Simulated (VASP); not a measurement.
Write the native input for VASP 6.6.1 that does the following.

* Task: relaxation of cell and atoms
* Functional: PBE
* Potentials or basis: VASP PAW PBE potentials, release 64 (Si)
* Cutoff: 500 eV
* k mesh: 9 × 9 × 9
* Occupations: gaussian, width 0.01 eV
* Spin: no spin polarisation
* Dipole correction: no
* Further INCAR settings: ALGO = Normal; EDIFF = 1e-07; IBRION = 2; EDIFFG = -0.005; NSW = 80; ISIF = 3

The structure of Si lies in POSCAR:

```
Si
1.0
    0.0000000000      2.7218512000      2.7218512000
    2.7218512000      0.0000000000      2.7218512000
    2.7218512000      2.7218512000      0.0000000000
Si
2
Direct
    0.7500000000      0.7500000000      0.7500000000
    0.5000000000      0.5000000000      0.5000000000
```

The input as run:

INCAR

```
  PREC = Accurate
  ENCUT = 500
  EDIFF = 1E-7
  ISMEAR = 0
  SIGMA = 0.01
  LREAL = F
  LASPH = T
  NELM = 120
  ALGO = Normal
  ISIF = 3
  LWAVE = F
  LCHARG = F
  GGA = PE
  IBRION = 2
  NSW = 80
  EDIFFG = -0.005
  GGA_COMPAT = F
  NELMIN = 4
```

KPOINTS

```
Automatic mesh
0
Gamma
  9 9 9
```

Potentials or basis: VASP PAW PBE potentials, release 64 (Si).

Run with:

```sh
$ cat potpaw_PBE.64/Si/POTCAR > POTCAR
$ mpirun -np 1 vasp_std > vasp.out
```

Results of the run:

* Relaxed volume: 20.44 Å³/atom
* Relaxed cell: a = 3.867 Å, b = 3.867 Å, c = 3.867 Å, α = 60.00°, β = 60.00°, γ = 60.00°
* Space group after relaxing (to 0.1 Å): Fd-3m (No. 227)
* Energy gained by relaxing: 1.1 meV/atom
* Ionic steps: 3
* Pressure after relaxing: 0.0 GPa
* Band gap on the k mesh: 0.62 eV (least direct gap 2.56 eV)

Caveat: an odd mesh through Γ misses points on the zone boundary, where band edges can lie.

It took 16 s on 1 thread of Intel Xeon 8481C, with other jobs on the host, peak memory 0.15 GiB.
